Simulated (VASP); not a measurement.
Set up this calculation in VASP 6.6.1, as the native input.

| Item | Value |
| --- | --- |
| Task | single point |
| Functional | r2SCAN |
| Potentials or basis | VASP PAW PBE potentials, release 64 (Ag, Cl) |
| Cutoff | 520 eV |
| k mesh | 6 × 6 × 6 |
| Occupations | gaussian, width 0.01 eV |
| Spin | no spin polarisation |
| Dipole correction | no |
| Further INCAR settings | ALGO = Normal; EDIFF = 1e-06; NBANDS = 26 |

The system is AgCl.

```xyz
4
Lattice="1.8997 -5.6649 0.0000 1.8997 5.6649 0.0000 0.0000 0.0000 4.0194" Properties=species:S:1:pos:R:3 pbc="T T T"
Ag    1.8997    1.1808    3.0145
Ag    1.8997   -1.1808    1.0048
Cl    1.8997   -4.1458    1.0048
Cl    1.8997    4.1458    3.0145
```

One way to write it, as run:

POSCAR

```
AgCl
1.0
    1.8996821870     -5.6649259485      0.0000000000
    1.8996821870      5.6649259485      0.0000000000
    0.0000000000      0.0000000000      4.0193632516
Ag Cl
2 2
Direct
    0.3957763087      0.6042236913      0.7500000000
    0.6042236913      0.3957763087      0.2500000000
    0.8659209901      0.1340790099      0.2500000000
    0.1340790099      0.8659209901      0.7500000000
```

INCAR.step1

```
SYSTEM = AgCl
PREC = Accurate ; ENCUT = 520
ISMEAR = 0 ; SIGMA = 0.01
LREAL = .False. ; LASPH = .True.
NELM = 60 ; NBANDS = 26
GGA = PE ; ALGO = Normal
EDIFF = 1E-4 ; LWAVE = .True.
LCHARG = .False.
```

INCAR.step2

```
SYSTEM = AgCl
PREC = Accurate ; ENCUT = 520
EDIFF = 1E-6 ; ISMEAR = 0
SIGMA = 0.01 ; LREAL = .False.
LASPH = .True. ; NELM = 60
ALGO = Normal ; ISIF = 2
LWAVE = .False. ; LCHARG = .False.
METAGGA = R2SCAN ; LMIXTAU = .True.
NBANDS = 26 ; ISTART = 1
```

KPOINTS

```
regular mesh
0
Gamma
  6 6 6
  0 0 0
```

Potentials or basis: VASP PAW PBE potentials, release 64 (Ag, Cl).

Command:

```console
$ cat potpaw_PBE.64/Ag/POTCAR potpaw_PBE.64/Cl/POTCAR > POTCAR
$ cp INCAR.step1 INCAR
$ mpirun -np 1 vasp_std > vasp.out
$ cp INCAR.step2 INCAR
$ mpirun -np 1 vasp_std > vasp.out
```

It gave:

The pressure is -2.9 GPa and the largest force is 0.047 eV/Å. The band gap on the k mesh is 0.97 eV (least direct gap 2.41 eV).

Caveat: the PAW data sets were made with another functional, which shifts forces and pressure a little.

Wall time 6.9 min on 1 thread of Intel(R) Xeon(R) Platinum 8488C (Sapphire Rapids), with other jobs on the host, peak memory 0.34 GiB.
